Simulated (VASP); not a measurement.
**ZnSe7: single point with PBE**

The system is ZnSe7.

```
CELL_PARAMETERS angstrom
7.29886 0.00000 0.00000
-3.64943 6.32100 0.00000
0.00000 0.00000 3.77805
ATOMIC_POSITIONS crystal
Zn 0.00000 0.00000 0.00000
Se 0.49532 0.99064 0.00000
Se 0.49532 0.50468 0.00000
Se 0.00936 0.50468 0.00000
Se 0.30272 0.15136 0.50000
Se 0.84864 0.15136 0.50000
Se 0.84864 0.69728 0.50000
Se 0.33333 0.66667 0.50000
```

The cell was generated, and may not be a known phase.

```yaml
Program: VASP 6.6.1
Task: single point
Functional: PBE
Potentials_or_basis: VASP PAW PBE potentials, release 64 (Zn, Se)
Cutoff: 500 eV
k_mesh: 3 × 3 × 3
Occupations: gaussian, width 0.2 eV
Spin: no spin polarisation
```

```
Pressure               : 0.0 GPa
Largest force          : 0.054 eV/Å
Band gap on the k mesh : 0.10 eV (least direct gap 0.22 eV)
```

Forces on the atoms (eV/Å):
```
Zn   0.000  0.000  0.000
Se   0.000 -0.054  0.000
Se  -0.047  0.027  0.000
Se   0.047  0.027  0.000
Se  -0.041 -0.024  0.000
Se   0.041 -0.024  0.000
Se   0.000  0.048  0.000
Se   0.000  0.000  0.000
```

Stress tensor (GPa, compression positive):
```
-0.08  0.00  0.00
 0.00 -0.08  0.00
 0.00  0.00  0.09
```

Levels at points of the mesh, in eV from the valence-band top:
```
           k point  band 24  band 25  band 26  band 27  band 28  band 29  band 30  band 31
(0.00, 0.00, 0.00)    -1.78    -1.78    -0.29    -0.29     0.32     0.32     1.26     1.26
```

It took 41 s on 1 thread of Intel Xeon 8481C (shared host), peak memory 0.27 GiB.

Caveat: the k points lie up to 0.55 Å⁻¹ apart. A k mesh can miss the band edges.
